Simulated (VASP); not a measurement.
# TiAl3 (Pm-3m) in VASP: further runs

The runs below take TiAl3 through single point, with r2SCAN.

Everything below comes from runs of VASP 6.6.1. Logs are shortened: lines on timing, memory, paths and dates and some standing lists are left out, and cuts for length are marked.

## (1) The cell of the first run

It takes space group Pm-3m (No. 221, cubic). Conventional cell: a = 3.929 Å, b = 3.929 Å, c = 3.929 Å, α = 90.00°, β = 90.00°, γ = 90.00°. Within 3.7 Å of Ti (site symmetry m-3m) lie 12 Al at 2.78 Å. Within 3.7 Å of Al (site symmetry 4/mmm) lie 4 Ti at 2.78 Å and 8 Al at 2.78 Å.

## (2) Single point, r2SCAN

Contents of POSCAR:

```
TiAl3
1.0
    3.9291220725      0.0000000000      0.0000000000
    0.0000000000      3.9291220725      0.0000000000
    0.0000000000      0.0000000000      3.9291220725
Ti Al
1 3
Direct
    0.0000000000      0.0000000000      0.0000000000
    0.5000000000      0.5000000000      0.0000000000
    0.5000000000      0.0000000000      0.5000000000
    0.0000000000      0.5000000000      0.5000000000
```

Contents of INCAR.step1:

```
SYSTEM = TiAl3
  PREC = Accurate
  ENCUT = 550
  ISMEAR = -1
  SIGMA = 0.2
  LREAL = .FALSE.
  LASPH = .TRUE.
  NELM = 120
  NBANDS = 18
  GGA = PE
  ALGO = Normal
  EDIFF = 1E-5
  LWAVE = .TRUE.
  LCHARG = .FALSE.
  GGA_COMPAT = .FALSE.
```

Contents of INCAR.step2:

```
SYSTEM = TiAl3
  PREC = Accurate
  ENCUT = 550
  EDIFF = 1E-6
  ISMEAR = -1
  SIGMA = 0.2
  LREAL = .FALSE.
  LASPH = .TRUE.
  NELM = 120
  ALGO = Normal
  ISIF = 2
  LWAVE = .FALSE.
  LCHARG = .TRUE.
  METAGGA = R2SCAN
  LMIXTAU = .TRUE.
  LELF = .TRUE.
  LVHAR = .TRUE.
  NBANDS = 18
  ISTART = 1
  GGA_COMPAT = .FALSE.
```

Contents of KPOINTS:

```
Automatic mesh
0
G
  6 6 6
  0 0 0
```

Potentials or basis: VASP PAW PBE potentials, release 64 (Ti_sv, Al).

The run is started by

```
cat potpaw_PBE.64/Ti_sv/POTCAR potpaw_PBE.64/Al/POTCAR > POTCAR
cp INCAR.step1 INCAR
mpirun -np 1 vasp_std > vasp.out
cp INCAR.step2 INCAR
mpirun -np 1 vasp_std > vasp.out
```

OUTCAR:

```text
SYSTEM = TiAl3
   PREC = Accurate
   ENCUT = 550
   EDIFF = 1E-6
   ISMEAR = -1
   LREAL = .FALSE.
   LASPH = .TRUE.
   NELM = 120
   ISIF = 2
   METAGGA = R2SCAN
   ISTART = 1

 ion  position               nearest neighbor table
   1  0.000  0.000  0.000-   2 2.78   3 2.78   4 2.78   3 2.78   4 2.78   2 2.78   4 2.78   4 2.78
                             2 2.78   3 2.78   3 2.78   2 2.78
   2  0.500  0.500  0.000-   1 2.78   3 2.78   4 2.78   3 2.78   4 2.78   1 2.78   3 2.78   3 2.78
                             1 2.78   4 2.78   4 2.78   1 2.78
   3  0.500  0.000  0.500-   1 2.78   2 2.78   4 2.78   1 2.78   2 2.78   2 2.78   4 2.78   2 2.78
                             1 2.78   4 2.78   1 2.78   4 2.78
   4  0.000  0.500  0.500-   1 2.78   2 2.78   3 2.78   1 2.78   2 2.78   1 2.78   3 2.78   1 2.78
                             2 2.78   3 2.78   2 2.78   3 2.78

  LATTYP: Found a simple cubic cell.
 ALAT       =     3.9291220725

  Lattice vectors:

 A1 = (   3.9291220725,   0.0000000000,   0.0000000000)
 A2 = (   0.0000000000,   3.9291220725,   0.0000000000)
 A3 = (   0.0000000000,   0.0000000000,   3.9291220725)

Analysis of symmetry for initial positions (statically):
=====================================================================
 Subroutine PRICEL returns:
 Original cell was already a primitive cell.

 Routine SETGRP: Setting up the symmetry group for a
 simple cubic supercell.

 Subroutine GETGRP returns: Found 48 space group operations
 (whereof 48 operations were pure point group operations)
 out of a pool of 48 trial point group operations.

The static configuration has the point symmetry O_h .

Analysis of symmetry for dynamics (positions and initial velocities):
=====================================================================
 Subroutine PRICEL returns:
 Original cell was already a primitive cell.

 Routine SETGRP: Setting up the symmetry group for a
 simple cubic supercell.

 Subroutine GETGRP returns: Found 48 space group operations
 (whereof 48 operations were pure point group operations)
 out of a pool of 48 trial point group operations.

The dynamic configuration has the point symmetry O_h .

 Subroutine INISYM returns: Found 48 space group operations
 (whereof 48 operations are pure point group operations),
 and found     1 'primitive' translations

----------------------------------------------------------------------------------------

                                     Primitive cell

  volume of cell :      60.6578

  direct lattice vectors                    reciprocal lattice vectors
     3.929122072  0.000000000  0.000000000     0.254509781  0.000000000  0.000000000
     0.000000000  3.929122072  0.000000000     0.000000000  0.254509781  0.000000000
     0.000000000  0.000000000  3.929122072     0.000000000  0.000000000  0.254509781

  length of vectors
     3.929122072  3.929122072  3.929122072     0.254509781  0.254509781  0.254509781

  position of ions in fractional coordinates (direct lattice)
     0.000000000  0.000000000  0.000000000
     0.500000000  0.500000000  0.000000000
     0.500000000  0.000000000  0.500000000
     0.000000000  0.500000000  0.500000000

  ion indices of the primitive-cell ions
   primitive index   ion index
                 1           1
                 2           2
                 3           3
                 4           4

----------------------------------------------------------------------------------------

 KPOINTS: Automatic mesh

Automatic generation of k-mesh.
 Grid dimensions read from file:
 generate k-points for:    6    6    6

 Generating k-lattice:

  Cartesian coordinates                     Fractional coordinates (reciprocal lattice)
     0.042418297  0.000000000  0.000000000     0.166666667  0.000000000  0.000000000
     0.000000000  0.042418297  0.000000000     0.000000000  0.166666667  0.000000000
     0.000000000  0.000000000  0.042418297     0.000000000  0.000000000  0.166666667

  Length of vectors
     0.042418297  0.042418297  0.042418297

  Shift w.r.t. Gamma in fractional coordinates (k-lattice)
     0.000000000  0.000000000  0.000000000

 Subroutine IBZKPT returns following result:
 ===========================================

 Found     20 irreducible k-points:

 Following reciprocal coordinates:
            Coordinates               Weight
  0.000000  0.000000  0.000000      1.000000
  0.166667  0.000000  0.000000      6.000000
  0.333333  0.000000  0.000000      6.000000
  0.500000  0.000000  0.000000      3.000000
  0.166667  0.166667  0.000000     12.000000
  0.333333  0.166667  0.000000     24.000000
[... 12 lines left out ...]
  0.500000  0.500000  0.333333      6.000000
  0.500000  0.500000  0.500000      1.000000
   k-points           NKPTS =     20   k-points in BZ     NKDIM =     20   number of bands    NBANDS=     18
   number of dos      NEDOS =    301   number of ions     NIONS =      4
   total plane-waves  NPLWV =  27000
   dimension x,y,z NGX =    30 NGY =   30 NGZ =   30
   dimension x,y,z NGXF=    60 NGYF=   60 NGZF=   60
   ions per type =               1   3
   NGX,Y,Z   is equivalent  to a cutoff of  12.69, 12.69, 12.69 a.u.
   NGXF,Y,Z  is equivalent  to a cutoff of  25.39, 25.39, 25.39 a.u.
 SYSTEM =  TiAl3
   PREC   = accura    normal or accurate (medium, high low for compatibility)
   ISTART =      1    job   : 0-new  1-cont  2-samecut
   ICHARG =      0    charge: 1-file 2-atom 10-const
   ISPIN  =      1    spin polarized calculation?
   LNONCOLLINEAR =      F non collinear calculations
   LSORBIT =      F    spin-orbit coupling
   LASPH  =      T    aspherical Exc in radial PAW
   ENCUT  =  550.0 eV  40.42 Ry    6.36 a.u.   7.51  7.51  7.51*2*pi/ulx,y,z
   NELM   =    120;   NELMIN=  2; NELMDL=  0     # of ELM steps
   EDIFF  = 0.1E-05   stopping-criterion for ELM
   LREAL  =      F    real-space projection
   EDIFFG = 0.1E-04   stopping-criterion for IOM
   NSW    =      0    number of steps for IOM
   IBRION =     -1    ionic relax: 0-MD 1-quasi-New 2-CG
   NFREE  =      0    steps in history (QN), initial steepest desc. (CG)
   ISIF   =      2    stress and relaxation
   ISYM   =      2    0-nonsym 1-usesym 2-fastsym
   POTIM  = 0.5000    time-step for ionic-motion
   TEBEG  =    0.0;   TEEND  =   0.0 temperature during run
   PSTRESS=    0.0 pullay stress
   NELECT =      21.0000    total number of electrons
   NUPDOWN=      -1.0000    fix difference up-down
   EMIN   =  10.00;   EMAX   =-10.00  energy-range for DOS
   EFERMI =   0.00;   METHOD = LEGACY
   ISMEAR =    -1;   SIGMA  =   0.20  broadening in eV -4-tet -1-fermi 0-gaus
   EFERMI_NEDOS =   21; number of points for ismear=-14 and -15
   IALGO  =     38    algorithm
   IMIX   =      4    mixing-type and parameters
     AMIX     =   0.40;   BMIX     =  1.00
     AMIX_MAG =   1.60;   BMIX_MAG =  1.00
  volume/ion in A,a.u.               =      15.16       102.33
  Fermi-wavevector in a.u.,A,eV,Ry     =   1.149527  2.172291 17.978898  1.321412
  Thomas-Fermi vector in A             =   2.286196
   LORBIT       =      0    0 simple, 1 ext, 2 COOP (PROOUT), +10 PAW based schemes
   METAGGA = R2SCAN    functional components
   LHFCALC =     F    Hartree Fock is set to
   AEXX    =    0.0000 exact exchange contribution
   IVDW    =     0    specifies the selected vdW correction
   LEPSILON=     F    determine dielectric tensor
   LRPA    =     F    only Hartree local field effects (RPA)
 non-spin polarized calculation
  energy-cutoff  :      550.00
  volume of cell :       60.66
 maximum number of plane-waves:      1800
   NGX = 15   NGY = 15   NGZ = 15

 number of electron      20.9999995 magnetization

 Free energy of the ion-electron system (eV)
  ---------------------------------------------------
  ext. energy  EPLUGINS =         0.00000000
  ---------------------------------------------------
  free energy    TOTEN  =       -34.94174078 eV

  energy without entropy =      -34.69667367  energy(sigma->0) =      -34.81920722

 E-fermi :   9.3156     XC(G=0): -11.6777

 val. band max:        9.2126449764   @ k =   0.1667   0.1667   0.0000
 cond. band min:       9.3952004476   @ k =   0.3333   0.3333   0.0000
 fundamental gap:      0.1825554712
 Fermi energy:         9.3156205555

 k-point     1 :       0.0000    0.0000    0.0000
  band No.  band energies     occupation
      1     -49.8963      2.00000
      2     -25.1689      2.00000
      3     -25.1689      2.00000
      4     -25.1689      2.00000
      5      -2.2313      2.00000
      6       6.1291      2.00000
[... 10 lines left out ...]
     17      15.5304      0.00000
     18      15.5304      0.00000

 k-point     2 :       0.1667    0.0000    0.0000
  band No.  band energies     occupation
      1     -49.8960      2.00000
      2     -25.1750      2.00000
      3     -25.1684      2.00000
      4     -25.1684      2.00000
      5      -1.9429      2.00000
      6       4.4134      2.00000
[... 10 lines left out ...]
     17      14.9361      0.00000
     18      14.9361      0.00000

 k-point     3 :       0.3333    0.0000    0.0000
  band No.  band energies     occupation
      1     -49.8955      2.00000
      2     -25.1872      2.00000
      3     -25.1675      2.00000
      4     -25.1675      2.00000
      5      -1.1035      2.00000
      6       2.2700      2.00000
[... 10 lines left out ...]
     17      13.4754      0.00000
     18      15.7375      0.00000

 k-point     4 :       0.5000    0.0000    0.0000
  band No.  band energies     occupation
      1     -49.8952      2.00000
      2     -25.1933      2.00000
      3     -25.1671      2.00000
      4     -25.1671      2.00000
      5      -0.0892      2.00000
      6       0.7954      2.00000
[... 291 lines left out ...]
      4     -25.1820      2.00000
      5       1.7782      2.00000
      6       2.8495      2.00000
[... 10 lines left out ...]
     17      13.1679      0.00000
     18      17.9053      0.00000

 k-point    19 :       0.5000    0.5000    0.3333
  band No.  band energies     occupation
      1     -49.8936      2.00000
      2     -25.1878      2.00000
      3     -25.1878      2.00000
      4     -25.1816      2.00000
      5       2.5971      2.00000
      6       3.4949      2.00000
[... 10 lines left out ...]
     17      12.5788      0.00000
     18      19.1497      0.00000

 k-point    20 :       0.5000    0.5000    0.5000
  band No.  band energies     occupation
      1     -49.8934      2.00000
      2     -25.1870      2.00000
      3     -25.1870      2.00000
      4     -25.1870      2.00000
      5       3.8894      2.00000
      6       3.9354      2.00000
[... 10 lines left out ...]
     17      12.4451      0.00000
     18      21.6634      0.00000

------------------------ aborting loop because EDIFF is reached ----------------------------------------

  FORCE on cell =-STRESS in cart. coord.  units (eV):
  Direction    XX          YY          ZZ          XY          YZ          ZX
  --------------------------------------------------------------------------------------
  -------------------------------------------------------------------------------------
  Total        1.0049777      1.0049777      1.0049777     -0.0000000      0.0000000     -0.0000000
  in kB       26.5448606     26.5448606     26.5448606     -0.0000000      0.0000000     -0.0000000
  external PRESSURE =      26.5448606 kB  Pullay stress =       0.0000000 kB

 VOLUME and BASIS-vectors are now :
 -----------------------------------------------------------------------------
  energy-cutoff  :      550.00
  volume of cell :       60.66
      direct lattice vectors                 reciprocal lattice vectors
     3.929122072  0.000000000  0.000000000     0.254509781  0.000000000  0.000000000
     0.000000000  3.929122072  0.000000000     0.000000000  0.254509781  0.000000000
     0.000000000  0.000000000  3.929122072     0.000000000  0.000000000  0.254509781

 POSITION                                       TOTAL-FORCE (eV/Angst)
 -----------------------------------------------------------------------------------
      0.00000      0.00000      0.00000         0.000000      0.000000      0.000000
      1.96456      1.96456      0.00000         0.000000      0.000000      0.000000
      1.96456      0.00000      1.96456         0.000000      0.000000      0.000000
      0.00000      1.96456      1.96456         0.000000      0.000000      0.000000
 -----------------------------------------------------------------------------------
    total drift:                                0.000000     -0.000000      0.000000

  FREE ENERGIE OF THE ION-ELECTRON SYSTEM (eV)
  ---------------------------------------------------
  free  energy   TOTEN  =       -34.9417407765 eV

  energy  without entropy=      -34.6966736719  energy(sigma->0) =      -34.81920722
```

Run time: 82 s. Hardware: 1 thread of Intel Xeon 8481C, shared host; peak memory 0.18 GiB.

Results:

```
Free energy            : -34.9417 eV
Pressure               : 2.7 GPa
Band gap on the k mesh : zero (an odd number of electrons rules out a gap without spin polarisation)
```

Levels at points of the mesh, in eV from the Fermi level:
| k point | band 6 | band 7 | band 8 | band 9 | band 10 | band 11 | band 12 | band 13 | band 14 | band 15 |
| --- | --- | --- | --- | --- | --- | --- | --- | --- | --- | --- |
| (0.00, 0.00, 0.00) | -3.19 | -3.19 | -2.34 | -2.34 | -2.34 | 0.21 | 0.21 | 0.21 | 0.71 | 4.77 |
| (0.50, 0.00, 0.00) | -8.52 | -2.42 | -2.42 | -2.28 | 0.49 | 0.77 | 0.77 | 0.98 | 1.29 | 1.89 |
| (0.50, 0.50, 0.00) | -6.51 | -6.51 | -5.41 | -1.33 | -1.33 | 0.72 | 1.17 | 1.18 | 1.51 | 3.92 |
| (0.50, 0.50, 0.50) | -5.38 | -5.38 | -5.38 | -3.84 | -3.84 | -3.84 | 0.32 | 1.58 | 1.58 | 3.13 |

Caveat: the PAW data sets were made with another functional, which shifts forces and pressure a little.

(Continued in part 2 of 2.)

The gap in the log of VASP goes by the Fermi energy; the results here count the filled bands.